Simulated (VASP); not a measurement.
# Zr3Si (P1) in VASP: single point with PBE

Aim: the single point of Zr3Si with PBE.

Everything below comes from runs of VASP 6.6.1. Logs are shortened: lines on timing, memory, paths and dates and some standing lists are left out, and cuts for length are marked.

### 1 The cell of the first run

The typed cell holds 4 atoms: a = 4.345 Å, b = 4.321 Å, c = 4.286 Å, α = 90.08°, β = 88.99°, γ = 89.09°.

### 2 Single point, PBE (atoms moved at random and the cell strained at random)

INCAR reads:

```
ALGO = Normal
EDIFF = 1E-6
ENCUT = 500
GGA = PE
GGA_COMPAT = F
ISIF = 2
ISMEAR = 0
LASPH = T
LCHARG = F
LREAL = F
LWAVE = F
NBANDS = 28
NELM = 120
PREC = Accurate
SIGMA = 0.05
```

KPOINTS reads:

```
k-points
0
Gamma
  8 8 8
```

POSCAR reads:

```
Zr3Si
1.0
    4.3449160330      0.0343608956      0.0381372418
    0.0343608956      4.3213357059     -0.0032250825
    0.0381372418     -0.0032250825      4.2857002513
Zr Si
3 1
Direct
   -0.0350713772      0.5076623151      0.4982438663
    0.5179289439      0.4484937944     -0.0118655562
    0.5284374583     -0.0206055859      0.5714975673
   -0.0112950250      0.0644494764     -0.0578758774
```

Potentials or basis: VASP PAW PBE potentials, release 64 (Zr_sv, Si).

Command:

```sh
$ cat potpaw_PBE.64/Zr_sv/POTCAR potpaw_PBE.64/Si/POTCAR > POTCAR
$ mpirun -np 1 vasp_std > vasp.out
```

OUTCAR:

```text
EDIFF = 1E-6
   ENCUT = 500
   GGA = PE
   ISIF = 2
   ISMEAR = 0
   LASPH = T
   LREAL = F
   NELM = 120
   PREC = Accurate

 ion  position               nearest neighbor table
   1  0.965  0.508  0.498-   4 2.70   3 2.78   2 2.85   2 2.96   3 3.00   4 3.05   4 3.07   2 3.23
                             2 3.23   3 3.23   3 3.34   4 3.39
   2  0.518  0.448  0.988-   4 2.62   3 2.70   1 2.85   4 2.87   3 2.91   1 2.96   3 3.22   1 3.23
                             1 3.23   4 3.39   3 3.39   4 3.50
   3  0.528  0.979  0.571-   4 2.61   2 2.70   1 2.78   4 2.83   2 2.91   1 3.00   2 3.22   1 3.23
                             1 3.34   4 3.35   2 3.39
   4  0.989  0.064  0.942-   3 2.61   2 2.62   1 2.70   3 2.83   2 2.87   1 3.05   1 3.07   3 3.35
                             2 3.39   1 3.39   2 3.50

  LATTYP: Found a triclinic cell.
 ALAT       =     6.0490947903
 B/A-ratio  =     0.7085144631
 C/A-ratio  =     0.7144000328
 COS(alpha) =     0.0014279776
 COS(beta)  =     0.0123983440
 COS(gamma) =     0.6958228932

  Lattice vectors:

 A1 = (   4.3067787912,   0.0375859781,  -4.2475630095)
 A2 = (  -0.0381372418,   0.0032250825,  -4.2857002513)
 A3 = (   0.0343608956,   4.3213357059,  -0.0032250825)

Analysis of symmetry for initial positions (statically):
=====================================================================
 Subroutine PRICEL returns:
 Original cell was already a primitive cell.

 Routine SETGRP: Setting up the symmetry group for a
 triclinic supercell.

 Subroutine GETGRP returns: Found  1 space group operations
 (whereof  1 operations were pure point group operations)
 out of a pool of  2 trial point group operations.

The static configuration has the point symmetry C_1 .

Analysis of symmetry for dynamics (positions and initial velocities):
=====================================================================
 Subroutine PRICEL returns:
 Original cell was already a primitive cell.

 Routine SETGRP: Setting up the symmetry group for a
 triclinic supercell.

 Subroutine GETGRP returns: Found  1 space group operations
 (whereof  1 operations were pure point group operations)
 out of a pool of  2 trial point group operations.

The dynamic configuration has the point symmetry C_1 .

 Subroutine INISYM returns: Found  1 space group operations
 (whereof  1 operations are pure point group operations),
 and found     1 'primitive' translations

----------------------------------------------------------------------------------------

                                     Primitive cell

  volume of cell :      80.4562

  direct lattice vectors                    reciprocal lattice vectors
     4.344916033  0.034360896  0.038137242     0.230186523 -0.001831847 -0.002049744
     0.034360896  4.321335706 -0.003225082    -0.001831847  0.231424640  0.000190453
     0.038137242 -0.003225082  4.285700251    -0.002049744  0.000190453  0.233352481

  length of vectors
     4.345219264  4.321473517  4.285871148     0.230202938  0.231431968  0.233361561

  position of ions in fractional coordinates (direct lattice)
     0.964928623  0.507662315  0.498243866
     0.517928944  0.448493794  0.988134444
     0.528437458  0.979394414  0.571497567
     0.988704975  0.064449476  0.942124123

  ion indices of the primitive-cell ions
   primitive index   ion index
                 1           1
                 2           2
                 3           3
                 4           4

----------------------------------------------------------------------------------------

 KPOINTS: k-points

Automatic generation of k-mesh.
 Grid dimensions read from file:
 generate k-points for:    8    8    8

 Generating k-lattice:

  Cartesian coordinates                     Fractional coordinates (reciprocal lattice)
     0.028773315 -0.000228981 -0.000256218     0.125000000 -0.000000000  0.000000000
    -0.000228981  0.028928080  0.000023807    -0.000000000  0.125000000 -0.000000000
    -0.000256218  0.000023807  0.029169060     0.000000000 -0.000000000  0.125000000

  Length of vectors
     0.028775367  0.028928996  0.029170195

  Shift w.r.t. Gamma in fractional coordinates (k-lattice)
     0.000000000  0.000000000  0.000000000

 Subroutine IBZKPT returns following result:
 ===========================================

 Found    260 irreducible k-points:

 Following reciprocal coordinates:
            Coordinates               Weight
  0.000000  0.000000  0.000000      1.000000
  0.125000 -0.000000  0.000000      2.000000
  0.250000 -0.000000  0.000000      2.000000
  0.375000 -0.000000  0.000000      2.000000
  0.500000 -0.000000  0.000000      1.000000
 -0.000000  0.125000  0.000000      2.000000
[... 16 lines left out ...]
  0.125000  0.375000 -0.000000      2.000000
  0.250000  0.375000  0.000000      2.000000
 [... further k-points ...]
   k-points           NKPTS =    260   k-points in BZ     NKDIM =    260   number of bands    NBANDS=     28
   number of dos      NEDOS =    301   number of ions     NIONS =      4
   total plane-waves  NPLWV =  32768
   dimension x,y,z NGX =    32 NGY =   32 NGZ =   32
   dimension x,y,z NGXF=    64 NGYF=   64 NGZF=   64
   ions per type =               3   1
   NGX,Y,Z   is equivalent  to a cutoff of  12.24, 12.31, 12.41 a.u.
   NGXF,Y,Z  is equivalent  to a cutoff of  24.49, 24.62, 24.83 a.u.
 SYSTEM =  unknown system
   PREC   = accura    normal or accurate (medium, high low for compatibility)
   ISTART =      0    job   : 0-new  1-cont  2-samecut
   ICHARG =      2    charge: 1-file 2-atom 10-const
   ISPIN  =      1    spin polarized calculation?
   LNONCOLLINEAR =      F non collinear calculations
   LSORBIT =      F    spin-orbit coupling
   LASPH  =      T    aspherical Exc in radial PAW
   ENCUT  =  500.0 eV  36.75 Ry    6.06 a.u.   7.92  7.88  7.81*2*pi/ulx,y,z
   NELM   =    120;   NELMIN=  2; NELMDL= -5     # of ELM steps
   EDIFF  = 0.1E-05   stopping-criterion for ELM
   LREAL  =      F    real-space projection
   EDIFFG = 0.1E-04   stopping-criterion for IOM
   NSW    =      0    number of steps for IOM
   IBRION =     -1    ionic relax: 0-MD 1-quasi-New 2-CG
   NFREE  =      0    steps in history (QN), initial steepest desc. (CG)
   ISIF   =      2    stress and relaxation
   ISYM   =      2    0-nonsym 1-usesym 2-fastsym
   POTIM  = 0.5000    time-step for ionic-motion
   TEBEG  =    0.0;   TEEND  =   0.0 temperature during run
   PSTRESS=    0.0 pullay stress
   NELECT =      40.0000    total number of electrons
   NUPDOWN=      -1.0000    fix difference up-down
   EMIN   =  10.00;   EMAX   =-10.00  energy-range for DOS
   EFERMI =   0.00;   METHOD = LEGACY
   ISMEAR =     0;   SIGMA  =   0.05  broadening in eV -4-tet -1-fermi 0-gaus
   EFERMI_NEDOS =   21; number of points for ismear=-14 and -15
   IALGO  =     38    algorithm
   IMIX   =      4    mixing-type and parameters
     AMIX     =   0.40;   BMIX     =  1.00
     AMIX_MAG =   1.60;   BMIX_MAG =  1.00
  volume/ion in A,a.u.               =      20.11       135.74
  Fermi-wavevector in a.u.,A,eV,Ry     =   1.296905  2.450796 22.884502  1.681963
  Thomas-Fermi vector in A             =   2.428332
   LORBIT       =      0    0 simple, 1 ext, 2 COOP (PROOUT), +10 PAW based schemes
   GGA     = PE    functional components
   LHFCALC =     F    Hartree Fock is set to
   AEXX    =    0.0000 exact exchange contribution
   IVDW    =     0    specifies the selected vdW correction
   LEPSILON=     F    determine dielectric tensor
   LRPA    =     F    only Hartree local field effects (RPA)
 non-spin polarized calculation
 Gauss-broadening in eV      SIGMA  =   0.05
  energy-cutoff  :      500.00
  volume of cell :       80.46
 maximum number of plane-waves:      2061
   NGX = 15   NGY = 15   NGZ = 15

 number of electron      40.0000000 magnetization

 Free energy of the ion-electron system (eV)
  ---------------------------------------------------
  ext. energy  EPLUGINS =         0.00000000
  ---------------------------------------------------
  free energy    TOTEN  =       -31.03132510 eV

  energy without entropy =      -31.02700336  energy(sigma->0) =      -31.02916423

 E-fermi :   9.5886     XC(G=0): -11.2267

 val. band max:        9.5880691855   @ k =  -0.3750  -0.3750   0.3750
 cond. band min:       9.5895653326   @ k =  -0.3750  -0.2500   0.2500
 fundamental gap:      0.0014961471
 Fermi energy:         9.5885781341

 k-point     1 :       0.0000    0.0000    0.0000
  band No.  band energies     occupation
      1     -39.1162      2.00000
      2     -38.8320      2.00000
      3     -38.6824      2.00000
      4     -17.7723      2.00000
      5     -17.6298      2.00000
      6     -17.4638      2.00000
[... 20 lines left out ...]
     27      13.7419      0.00000
     28      14.0132      0.00000

 k-point     2 :       0.1250   -0.0000    0.0000
  band No.  band energies     occupation
      1     -39.1096      2.00000
      2     -38.8387      2.00000
      3     -38.6822      2.00000
      4     -17.7603      2.00000
      5     -17.6051      2.00000
      6     -17.4434      2.00000
[... 20 lines left out ...]
     27      13.6794      0.00000
     28      13.8593      0.00000

 k-point     3 :       0.2500   -0.0000    0.0000
  band No.  band energies     occupation
      1     -39.0923      2.00000
      2     -38.8563      2.00000
      3     -38.6819      2.00000
      4     -17.7268      2.00000
      5     -17.5422      2.00000
      6     -17.3844      2.00000
[... 20 lines left out ...]
     27      13.3442      0.00000
     28      13.6778      0.00000

 k-point     4 :       0.3750   -0.0000    0.0000
  band No.  band energies     occupation
      1     -39.0720      2.00000
      2     -38.8769      2.00000
      3     -38.6815      2.00000
      4     -17.6860      2.00000
      5     -17.4723      2.00000
      6     -17.2978      2.00000
[... 578 lines left out ...]
     27      12.9140      0.00000
     28      13.5013      0.00000

 k-point    23 :       0.1250    0.3750   -0.0000
  band No.  band energies     occupation
      1     -39.0549      2.00000
      2     -38.8480      2.00000
      3     -38.7288      2.00000
      4     -17.6792      2.00000
      5     -17.5169      2.00000
      6     -17.3506      2.00000
[... 20 lines left out ...]
     27      13.3024      0.00000
     28      13.4734      0.00000

 k-point    24 :       0.2500    0.3750    0.0000
  band No.  band energies     occupation
      1     -39.0442      2.00000
      2     -38.8532      2.00000
      3     -38.7337      2.00000
      4     -17.6927      2.00000
      5     -17.5255      2.00000
      6     -17.3599      2.00000
[... 20 lines left out ...]
     27      12.9429      0.00000
     28      13.4974      0.00000

 [... further k-points ...]
[... 5 lines left out ...]
  --------------------------------------------------------------------------------------
  -------------------------------------------------------------------------------------
  Total        5.2118758      3.7008181      2.8406456     -1.3870535     -0.2102819      0.2760865
  in kB      103.7874818     73.6968044     56.5676293    -27.6213016     -4.1874800      5.4978912
  external PRESSURE =      78.0173052 kB  Pullay stress =       0.0000000 kB

 VOLUME and BASIS-vectors are now :
 -----------------------------------------------------------------------------
  energy-cutoff  :      500.00
  volume of cell :       80.46
      direct lattice vectors                 reciprocal lattice vectors
     4.344916033  0.034360896  0.038137242     0.230186523 -0.001831847 -0.002049744
     0.034360896  4.321335706 -0.003225082    -0.001831847  0.231424640  0.000190453
     0.038137242 -0.003225082  4.285700251    -0.002049744  0.000190453  0.233352481

 POSITION                                       TOTAL-FORCE (eV/Angst)
 -----------------------------------------------------------------------------------
      4.22898      2.22533      2.17049         2.187760     -0.172942     -0.580922
      2.30345      1.95270      4.25315        -1.753786      1.656988      1.747559
      2.35146      4.24861      2.46626        -1.736486      0.162287     -2.802614
      4.33398      0.30944      4.07516         1.302513     -1.646333      1.635976
 -----------------------------------------------------------------------------------
    total drift:                                0.000188     -0.000288     -0.000078

  FREE ENERGIE OF THE ION-ELECTRON SYSTEM (eV)
  ---------------------------------------------------
  free  energy   TOTEN  =       -31.0313250971 eV

  energy  without entropy=      -31.0270033563  energy(sigma->0) =      -31.02916423
```

Wall time 9 min (1 thread of Oxide Virtual Turin-like, shared host); peak memory 0.47 GiB.

What came out:

```
Free energy            : -31.0313 eV
Pressure               : 7.8 GPa
Largest force          : 3.301 eV/Å
Band gap on the k mesh : zero (bands 20 and 21 overlap by 0.49 eV)
```

Forces in eV/Å, atoms in the order of the input:
```
Zr   2.188 -0.173 -0.581
Zr  -1.754  1.657  1.748
Zr  -1.736  0.162 -2.803
Si   1.303 -1.646  1.636
```

Caveat: the cell differs from its parent crystal (atoms moved at random and the cell strained at random); the cell stands under pressure; forces of over 1 eV/Å act on the atoms, so gaps and moduli don't describe the material at rest.
